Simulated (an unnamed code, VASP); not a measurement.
## Two plane-wave programs on Re

The input INCAR:

```
PREC     = Accurate       # precision mode
ENCUT    = 560            # plane-wave cutoff, eV
EDIFF    = 1E-6           # SCF threshold, eV
ISMEAR   = 0              # smearing method
SIGMA    = 0.1            # smearing width, eV
LREAL    = F              # projectors in reciprocal space
LASPH    = T              # aspherical terms in the spheres
NELM     = 120            # most SCF steps
ALGO     = Normal         # electronic algorithm
ISIF     = 2              # what is computed and relaxed
LWAVE    = F              # write WAVECAR
LCHARG   = F              # write CHGCAR
GGA      = PE             # functional
NBANDS   = 22             # bands
GGA_COMPAT= F
```

Contents of KPOINTS:

```
Automatic mesh
0
Gamma
  18 18 10
```

The input POSCAR:

```
Re
1.0
    2.8672943308      0.0000000000      0.0000000000
   -1.4336471654      2.4831497306      0.0000000000
    0.0000000000      0.0000000000      4.7056210498
Re
2
Direct
    0.3333333300      0.6666666700      0.3058836968
    0.6666666700      0.3333333300      0.6941163032
```

Input for the unnamed code:

```yaml
crystal:
  lattice:
    - [2.8672943308, 0.0, 0.0]
    - [-1.4336471654, 2.4831497306, 0.0]
    - [0.0, 0.0, 4.7056210498]
  atoms:
    - { symbol: Re, position: [0.33333333, 0.66666667, 0.3058836968] }
    - { symbol: Re, position: [0.66666667, 0.33333333, 0.6941163032] }
basis:
  ecutwfc: 420
kpoints:
  mp_grid: { grid: [18, 18, 10] }
hamiltonian:
  xc: pbe
scf:
  occupations: { method: gaussian, width: 0.1 }
output:
  forces: true
  stress: true
  eigenvalues: true
  populations: true
```

Alike in both runs: task single point; functional PBE; k mesh 18 × 18 × 10; occupations gaussian, width 0.1 eV; no spin polarisation.

|  | VASP | unnamed code |
| --- | --- | --- |
| version | VASP 6.6.1 | unnamed code |
| potentials or method | VASP PAW PBE potentials, release 64 (Re_sv_GW) | scalar-relativistic, plane waves, PAW |
| plane-wave cutoff (eV) | 560 | 420 |
| valence electrons in the cell | 30 | 30 |

```csv
,VASP,unnamed code,unnamed code less VASP
gap on the k mesh at the Fermi level (eV),none,none,-
pressure (GPa),-1.2,0.0,+1.19
"traceless stress, the component that is largest in VASP (GPa)",9.37,9.31,-0.059
rms of the force components (eV/Å),2.687,2.677,-0.0102
```

Atom by atom the forces differ by 0.010 eV/Å (rms over components). A gap of «none» marks a metal or a gap that the smearing closes.

Spin-orbit coupling is off throughout.

Cost of the runs:

- unnamed code: 21 s of wall time on 1 thread (processor not recorded), started by `dft run input.yaml --threads 1 --pin off --max-ram 1331MiB --backend cpu --events-out ev --progress --plain --runs-dir out`.

Each time is that of a single run on a shared host, so it is rough. A run may also have computed things that aren't shown. The unnamed code was a development build. These times show the scale of the cost.
